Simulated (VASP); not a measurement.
# ZrS in VASP: single point with r2SCAN

Aim: the single point of ZrS with r2SCAN.

Program: VASP 6.6.1. These are calculated values, not measurements. Logs are shortened: lines on timing, memory, paths and dates and some standing lists are left out, and cuts for length are marked.

## Step 1: The cell of the first run

The cell holds a wire or tube with vacuum around it, 2 atoms: a = 9.000 Å, b = 9.300 Å, c = 4.702 Å, α = 90.00°, β = 90.00°, γ = 90.00°.

## Step 2: Single point, r2SCAN, collinear spin

The input, POSCAR:

```
ZrS
1.0
    9.0000000000      0.0000000000      0.0000000000
    0.0000000000      9.3000000000      0.0000000000
    0.0000000000      0.0000000000      4.7024361069
Zr S
1 1
Direct
    0.5000000000      0.5000000000      0.0000000000
    0.5000000000      0.5000000000      0.5000000000
```

The input, INCAR.step1:

```
SYSTEM = ZrS
PREC = Accurate
ENCUT = 520
ISMEAR = 0
SIGMA = 0.05
LREAL = .False.
LASPH = .True.
NELM = 150
ISPIN = 2
MAGMOM = 1.5 0.5
LMAXMIX = 4
NBANDS = 20
GGA = PE
ALGO = Normal
EDIFF = 1E-4
LWAVE = .True.
LCHARG = .False.
```

The input, INCAR.step2:

```
SYSTEM = ZrS
PREC = Accurate
ENCUT = 520
EDIFF = 1E-6
ISMEAR = 0
SIGMA = 0.05
LREAL = .False.
LASPH = .True.
NELM = 150
ALGO = Normal
ISIF = 2
LWAVE = .False.
LCHARG = .False.
ISPIN = 2
MAGMOM = 1.5 0.5
LORBIT = 11
LMAXMIX = 4
METAGGA = R2SCAN
LMIXTAU = .True.
NBANDS = 20
ISTART = 1
```

The input, KPOINTS:

```
regular mesh
0
Gamma
  1 1 14
  0 0 0
```

Potentials or basis: VASP PAW PBE potentials, release 64 (Zr_sv, S).

Launch:

```bash
$ cat potpaw_PBE.64/Zr_sv/POTCAR potpaw_PBE.64/S/POTCAR > POTCAR
$ cp INCAR.step1 INCAR
$ mpirun -np 1 vasp_std > vasp.out
$ cp INCAR.step2 INCAR
$ mpirun -np 1 vasp_std > vasp.out
```

OUTCAR:

```text
SYSTEM = ZrS
   PREC = Accurate
   ENCUT = 520
   EDIFF = 1E-6
   ISMEAR = 0
   LREAL = .False.
   LASPH = .True.
   NELM = 150
   ISIF = 2
   ISPIN = 2
   LORBIT = 11
   METAGGA = R2SCAN
   ISTART = 1

 ion  position               nearest neighbor table
   1  0.500  0.500  0.000-   2 2.35   2 2.35
   2  0.500  0.500  0.500-   1 2.35   1 2.35

  LATTYP: Found a simple orthorhombic cell.
 ALAT       =     4.7024361069
 B/A-ratio  =     1.9139016024
 C/A-ratio  =     1.9776983224

  Lattice vectors:

 A1 = (   0.0000000000,   0.0000000000,   4.7024361069)
 A2 = (   9.0000000000,   0.0000000000,   0.0000000000)
 A3 = (   0.0000000000,   9.3000000000,   0.0000000000)

Analysis of symmetry for initial positions (statically):
=====================================================================
 Subroutine PRICEL returns:
 Original cell was already a primitive cell.

 Routine SETGRP: Setting up the symmetry group for a
 simple orthorhombic supercell.

 Subroutine GETGRP returns: Found  8 space group operations
 (whereof  8 operations were pure point group operations)
 out of a pool of  8 trial point group operations.

The static configuration has the point symmetry D_2h.

Analysis of symmetry for dynamics (positions and initial velocities):
=====================================================================
 Subroutine PRICEL returns:
 Original cell was already a primitive cell.

 Routine SETGRP: Setting up the symmetry group for a
 simple orthorhombic supercell.

 Subroutine GETGRP returns: Found  8 space group operations
 (whereof  8 operations were pure point group operations)
 out of a pool of  8 trial point group operations.

The dynamic configuration has the point symmetry D_2h.

Analysis of structural, dynamic, and magnetic symmetry:
=====================================================================
 Subroutine PRICEL returns:
 Original cell was already a primitive cell.

 Routine SETGRP: Setting up the symmetry group for a
 simple orthorhombic supercell.

 Subroutine GETGRP returns: Found  8 space group operations
 (whereof  8 operations were pure point group operations)
 out of a pool of  8 trial point group operations.

The overall configuration has the point symmetry D_2h.

 Subroutine INISYM returns: Found  8 space group operations
 (whereof  8 operations are pure point group operations),
 and found     1 'primitive' translations

----------------------------------------------------------------------------------------

                                     Primitive cell

  volume of cell :     393.5939

  direct lattice vectors                    reciprocal lattice vectors
     9.000000000  0.000000000  0.000000000     0.111111111  0.000000000  0.000000000
     0.000000000  9.300000000  0.000000000     0.000000000  0.107526882  0.000000000
     0.000000000  0.000000000  4.702436107     0.000000000  0.000000000  0.212655734

  length of vectors
     9.000000000  9.300000000  4.702436107     0.111111111  0.107526882  0.212655734

  position of ions in fractional coordinates (direct lattice)
     0.500000000  0.500000000  0.000000000
     0.500000000  0.500000000  0.500000000

  ion indices of the primitive-cell ions
   primitive index   ion index
                 1           1
                 2           2

----------------------------------------------------------------------------------------

 KPOINTS: regular mesh

Automatic generation of k-mesh.
 Grid dimensions read from file:
 generate k-points for:    1    1   14

 Generating k-lattice:

  Cartesian coordinates                     Fractional coordinates (reciprocal lattice)
     0.111111111  0.000000000  0.000000000     1.000000000  0.000000000  0.000000000
     0.000000000  0.107526882  0.000000000     0.000000000  1.000000000  0.000000000
     0.000000000  0.000000000  0.015189695     0.000000000  0.000000000  0.071428571

  Length of vectors
     0.111111111  0.107526882  0.015189695

  Shift w.r.t. Gamma in fractional coordinates (k-lattice)
     0.000000000  0.000000000  0.000000000

 Subroutine IBZKPT returns following result:
 ===========================================

 Found      8 irreducible k-points:

 Following reciprocal coordinates:
            Coordinates               Weight
  0.000000  0.000000  0.000000      1.000000
  0.000000  0.000000  0.071429      2.000000
  0.000000  0.000000  0.142857      2.000000
  0.000000  0.000000  0.214286      2.000000
  0.000000  0.000000  0.285714      2.000000
  0.000000  0.000000  0.357143      2.000000
  0.000000  0.000000  0.428571      2.000000
  0.000000  0.000000  0.500000      1.000000
   k-points           NKPTS =      8   k-points in BZ     NKDIM =      8   number of bands    NBANDS=     20
   number of dos      NEDOS =    301   number of ions     NIONS =      2
   total plane-waves  NPLWV = 176400
   dimension x,y,z NGX =    70 NGY =   70 NGZ =   36
   dimension x,y,z NGXF=   140 NGYF=  140 NGZF=   72
   ions per type =               1   1
   NGX,Y,Z   is equivalent  to a cutoff of  12.93, 12.51, 12.73 a.u.
   NGXF,Y,Z  is equivalent  to a cutoff of  25.86, 25.03, 25.45 a.u.
 SYSTEM =  ZrS
   PREC   = accura    normal or accurate (medium, high low for compatibility)
   ISTART =      1    job   : 0-new  1-cont  2-samecut
   ICHARG =      0    charge: 1-file 2-atom 10-const
   ISPIN  =      2    spin polarized calculation?
   LNONCOLLINEAR =      F non collinear calculations
   LSORBIT =      F    spin-orbit coupling
   LASPH  =      T    aspherical Exc in radial PAW
   ENCUT  =  520.0 eV  38.22 Ry    6.18 a.u.  16.73 17.29  8.74*2*pi/ulx,y,z
   NELM   =    150;   NELMIN=  2; NELMDL=  0     # of ELM steps
   EDIFF  = 0.1E-05   stopping-criterion for ELM
   LREAL  =      F    real-space projection
   EDIFFG = 0.1E-04   stopping-criterion for IOM
   NSW    =      0    number of steps for IOM
   IBRION =     -1    ionic relax: 0-MD 1-quasi-New 2-CG
   NFREE  =      0    steps in history (QN), initial steepest desc. (CG)
   ISIF   =      2    stress and relaxation
   ISYM   =      2    0-nonsym 1-usesym 2-fastsym
   POTIM  = 0.5000    time-step for ionic-motion
   TEBEG  =    0.0;   TEEND  =   0.0 temperature during run
   PSTRESS=    0.0 pullay stress
   NELECT =      18.0000    total number of electrons
   NUPDOWN=      -1.0000    fix difference up-down
   EMIN   =  10.00;   EMAX   =-10.00  energy-range for DOS
   EFERMI =   0.00;   METHOD = LEGACY
   ISMEAR =     0;   SIGMA  =   0.05  broadening in eV -4-tet -1-fermi 0-gaus
   EFERMI_NEDOS =   21; number of points for ismear=-14 and -15
   IALGO  =     38    algorithm
   IMIX   =      4    mixing-type and parameters
     AMIX     =   0.40;   BMIX     =  1.00
     AMIX_MAG =   1.60;   BMIX_MAG =  1.00
  volume/ion in A,a.u.               =     196.80      1328.05
  Fermi-wavevector in a.u.,A,eV,Ry     =   0.585441  1.106322  4.663271  0.342741
  Thomas-Fermi vector in A             =   1.631531
   LORBIT       =     11    0 simple, 1 ext, 2 COOP (PROOUT), +10 PAW based schemes
   METAGGA = R2SCAN    functional components
   LHFCALC =     F    Hartree Fock is set to
   AEXX    =    0.0000 exact exchange contribution
   IVDW    =     0    specifies the selected vdW correction
   LEPSILON=     F    determine dielectric tensor
   LRPA    =     F    only Hartree local field effects (RPA)
 spin polarized calculation
 Gauss-broadening in eV      SIGMA  =   0.05
  energy-cutoff  :      520.00
  volume of cell :      393.59
 maximum number of plane-waves:     10635
 NGX is ok and might be reduce to    70

 number of electron      18.0000002 magnetization       1.9958708

 Free energy of the ion-electron system (eV)
  ---------------------------------------------------
  ext. energy  EPLUGINS =         0.00000000
  ---------------------------------------------------
  free energy    TOTEN  =       -29.77644059 eV

  energy without entropy =      -29.77644059  energy(sigma->0) =      -29.77644059

 E-fermi :  -2.8407     XC(G=0):  -2.2413

 val. band max:       -3.1500484180   @ k =   0.0000   0.0000   0.5000
 cond. band min:      -2.3638568943   @ k =   0.0000   0.0000   0.0000
 fundamental gap:      0.7861915237
 Fermi energy:        -2.8407480334

 spin component 1

 k-point     1 :       0.0000    0.0000    0.0000
  band No.  band energies     occupation
      1     -54.3838      1.00000
      2     -31.8767      1.00000
      3     -31.8398      1.00000
      4     -31.8393      1.00000
      5     -16.3697      1.00000
      6      -5.4574      1.00000
[... 12 lines left out ...]
     19       3.4683      0.00000
     20       3.5650      0.00000
[... 139 lines left out ...]
 k-point     8 :       0.0000    0.0000    0.5000
  band No.  band energies     occupation
      1     -54.3828      1.00000
      2     -31.9317      1.00000
      3     -31.8385      1.00000
      4     -31.8380      1.00000
      5     -15.3608      1.00000
      6      -8.5722      1.00000
[... 12 lines left out ...]
     19       3.8932      0.00000
     20       3.9481      0.00000
 Fermi energy:        -2.8407480334

 spin component 2

 k-point     1 :       0.0000    0.0000    0.0000
  band No.  band energies     occupation
      1     -53.6616      1.00000
      2     -31.2081      1.00000
      3     -30.8386      1.00000
      4     -30.8375      1.00000
      5     -16.4184      1.00000
      6      -5.4779      1.00000
[... 12 lines left out ...]
     19       3.9231      0.00000
     20       4.0647      0.00000
[... 139 lines left out ...]
 k-point     8 :       0.0000    0.0000    0.5000
  band No.  band energies     occupation
      1     -53.6605      1.00000
      2     -31.2696      1.00000
      3     -30.8370      1.00000
      4     -30.8359      1.00000
      5     -15.4364      1.00000
      6      -8.3512      1.00000
[... 12 lines left out ...]
     19       3.8588      0.00000
     20       4.3129      0.00000

------------------------ aborting loop because EDIFF is reached ----------------------------------------

  FORCE on cell =-STRESS in cart. coord.  units (eV):
  Direction    XX          YY          ZZ          XY          YZ          ZX
  --------------------------------------------------------------------------------------
  -------------------------------------------------------------------------------------
  Total       -0.0629525     -0.0414412      6.4310801      0.0000000      0.0000000     -0.0000000
  in kB       -0.2562565     -0.1686920     26.1785832      0.0000000      0.0000000     -0.0000000
  external PRESSURE =       8.5845449 kB  Pullay stress =       0.0000000 kB

 VOLUME and BASIS-vectors are now :
 -----------------------------------------------------------------------------
  energy-cutoff  :      520.00
  volume of cell :      393.59
      direct lattice vectors                 reciprocal lattice vectors
     9.000000000  0.000000000  0.000000000     0.111111111  0.000000000  0.000000000
     0.000000000  9.300000000  0.000000000     0.000000000  0.107526882  0.000000000
     0.000000000  0.000000000  4.702436107     0.000000000  0.000000000  0.212655734

 POSITION                                       TOTAL-FORCE (eV/Angst)
 -----------------------------------------------------------------------------------
      4.50000      4.65000      0.00000         0.000000      0.000000      0.000000
      4.50000      4.65000      2.35122         0.000000      0.000000      0.000000
 -----------------------------------------------------------------------------------
    total drift:                                0.000000      0.000000      0.000000

  FREE ENERGIE OF THE ION-ELECTRON SYSTEM (eV)
  ---------------------------------------------------
  free  energy   TOTEN  =       -29.7764405933 eV

  energy  without entropy=      -29.7764405933  energy(sigma->0) =      -29.77644059

 total charge

# of ion       s       p       d       tot
------------------------------------------
    1        2.201   5.955   1.601   9.757
    2        1.328   2.518   0.000   3.846
--------------------------------------------------
tot          3.529   8.473   1.601  13.603

 magnetization (x)

# of ion       s       p       d       tot
------------------------------------------
    1        0.116  -0.007   0.998   1.107
    2       -0.002  -0.060   0.000  -0.061
--------------------------------------------------
tot          0.114  -0.066   0.998   1.046
```

It took 26 min on 1 thread of Intel Xeon 8259CL, shared host; peak memory 0.69 GiB.

Results:

| Property | Result |
| --- | --- |
| Free energy | -29.7764 eV |
| Band gap on the k mesh | 0.79 eV (least direct gap 0.93 eV) |
| Net moment | 2.00 μB per cell |
| Site moments | Zr +1.11; S -0.06 μB |
| Valence electrons inside the program's atomic spheres | Zr 9.76; S 3.85 |

Caveat: the PAW data sets were made with another functional, which shifts forces and pressure a little.
